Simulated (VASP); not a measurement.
The system is F.

```xyz
2
Lattice="0.0000 2.4692 2.4692 2.4692 0.0000 2.4692 2.4692 2.4692 0.0000" Properties=species:S:1:pos:R:3 pbc="T T T"
F     0.0000    0.0000    0.0000
F     1.2346    1.2346    1.2346
```

Base run:

| Quantity | Value |
| --- | --- |
| Program | VASP 6.6.1 |
| Functional | r2SCAN |
| Potentials or basis | VASP PAW PBE potentials, release 64 (F) |
| Cutoff | 520 eV |
| k mesh | 16 × 16 × 16 |
| Occupations | fermi-dirac, width 0.05 eV |
| Spin | no spin polarisation |

Its results: band gap on the k mesh zero (band 7 reaches -5.60 eV, above the bottom of band 8 at -6.51 eV); pressure -4.3 GPa.

Task: The run is repeated on the same cell with these changes: functional from r2SCAN to PBE. What comes out?

Result: Band gap on the k mesh zero (band 7 reaches -5.00 eV, above the bottom of band 8 at -5.89 eV); pressure -1.9 GPa.

Caveats: the PAW data sets were made with another functional, which shifts forces and pressure a little (some runs).

Cost: of two timed runs behind this (inputs of 2 atoms), the shorter took 52 s of wall time and the longer 5.7 min, on one MPI rank of AMD EPYC 7R43 (Zen 3). Launch command: `mpirun -np 1 vasp_std > vasp.out`. The hosts were shared with other jobs.
